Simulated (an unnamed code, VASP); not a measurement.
# Cr: VASP beside the unnamed code

File INCAR:

```
SYSTEM = Cr
PREC     = Accurate       ! precision mode
ENCUT    = 500            ! plane-wave cutoff, eV
EDIFF    = 1E-7           ! SCF threshold, eV
ISMEAR   = 0              ! smearing method
SIGMA    = 0.1            ! smearing width, eV
LREAL    = .FALSE.        ! projectors in reciprocal space
LASPH    = .TRUE.         ! aspherical terms in the spheres
NELM     = 200            ! most SCF steps
ALGO     = Normal         ! electronic algorithm
ISIF     = 3              ! what is computed and relaxed
LWAVE    = .FALSE.        ! write WAVECAR
LCHARG   = .FALSE.        ! write CHGCAR
ISPIN    = 2              ! spin polarisation
MAGMOM   = 3.91 -3.91     ! initial moments
LORBIT   = 11             ! projections on sites
LMAXMIX  = 4              ! l up to which the mixer works
LDAU     = .TRUE.         ! DFT+U
LDAUTYPE = 2            
LDAUL    = 2              ! shell
LDAUU    = 2              ! U, eV
LDAUJ    = 0            
LDAUPRINT= 1            
GGA      = PE             ! functional
IBRION   = 2              ! ionic algorithm
NSW      = 100            ! ionic steps
EDIFFG   = -0.002         ! ionic threshold
GGA_COMPAT= .FALSE.      
NELMIN   = 4
```

File KPOINTS:

```
regular mesh
0
G
  14 14 14
  0 0 0
```

POSCAR

```
Cr
1.0
    3.1810259024      0.0000000000      0.0000000000
    0.0000000000      3.1810259024      0.0000000000
    0.0000000000      0.0000000000      3.1810259024
Cr
2
Direct
    0.0000000000      0.0000000000      0.0000000000
    0.5000000000      0.5000000000      0.5000000000
```

Input for the unnamed code:

```yaml
crystal:
  lattice:
    - [3.1810259024, 0.0, 0.0]
    - [0.0, 3.1810259024, 0.0]
    - [0.0, 0.0, 3.1810259024]
  atoms:
    - { symbol: Cr, position: [0.0, 0.0, 0.0], spin: 3.91 }
    - { symbol: Cr, position: [0.5, 0.5, 0.5], spin: -3.91 }
basis:
  ecutwfc: 420
kpoints:
  mp_grid: { grid: [14, 14, 14] }
hamiltonian:
  xc: pbe
  hubbard: { sites: [{ species: Cr, l: d, u_eff: 2.0 }] }
scf:
  occupations: { method: gaussian, width: 0.1 }
output:
  forces: true
  stress: true
  eigenvalues: true
  populations: true
  write_density: true
  write_potential: true
  elf: true
  volumetric_format: npy
magnetization:
  spin_polarized: true
relax:
  adjacent_minimum: "off"
  f_tol: 0.002
  max_steps: 80
  cell: { stress_tol: 0.02 }
```

Alike in both runs: task relaxation of cell and atoms; functional PBE; k mesh 14 × 14 × 14; occupations gaussian, width 0.1 eV; collinear spin; Hubbard terms Cr d U = 2.0 eV.

|  | VASP | unnamed code |
| --- | --- | --- |
| version | VASP 6.6.1 | unnamed code |
| potentials or method | VASP PAW PBE potentials, release 64 (Cr_pv) | scalar-relativistic, plane waves, PAW |
| plane-wave cutoff (eV) | 500 | 420 |
| valence electrons in the cell | 24 | 28 |

The unnamed code gave:

```
gap on the k mesh at the Fermi level, each at its own relaxed structure (eV)  : none
net moment per atom (μB)                                                      : 0.00
size of the moment on the site where the two differ most (μB)                 : 3.54
relaxed volume (Å³/atom)                                                      : 15.99
relaxed length of the cell vector where the two differ most in proportion (Å) : 3.174
```

**Question.** Which values does VASP return?

**Answer.** gap on the k mesh at the Fermi level, each at its own relaxed structure (eV): none; net moment per atom (μB): 0.00; size of the moment on the site where the two differ most (μB): 3.26; relaxed volume (Å³/atom): 14.64; relaxed length of the cell vector where the two differ most in proportion (Å): 3.082.

Site moments also hang on the region over which each program counts them. The programs project onto different local orbitals, so the same U acts differently, and such runs can settle in different states. A gap of «none» marks a metal or a gap that the smearing closes. VASP's potentials hold 24 valence electrons a cell and the unnamed code's 28, so a difference there can come from the potentials and not from the codes. The unnamed code's warnings: filled band counts differ across k points.

How long it took:

|  | VASP | unnamed code |
| --- | --- | --- |
| wall time | not given | 31 s |
| run on | 1 core | 1 thread |
| processor | Intel Xeon 8259CL | Intel Xeon Platinum 8375C (Ice Lake) |
| launch command | `mpirun -np 1 vasp_std > vasp.out` | `dft run input.yaml --threads 1 --pin off --max-ram 3072MiB --backend cpu --events-out ev --progress --plain --runs-dir out` |

Each time is that of a single run on a shared host, so it is rough. The unnamed code's time covers its whole relaxation, of 4 steps. The unnamed code was a development build. These times show the scale of the cost.
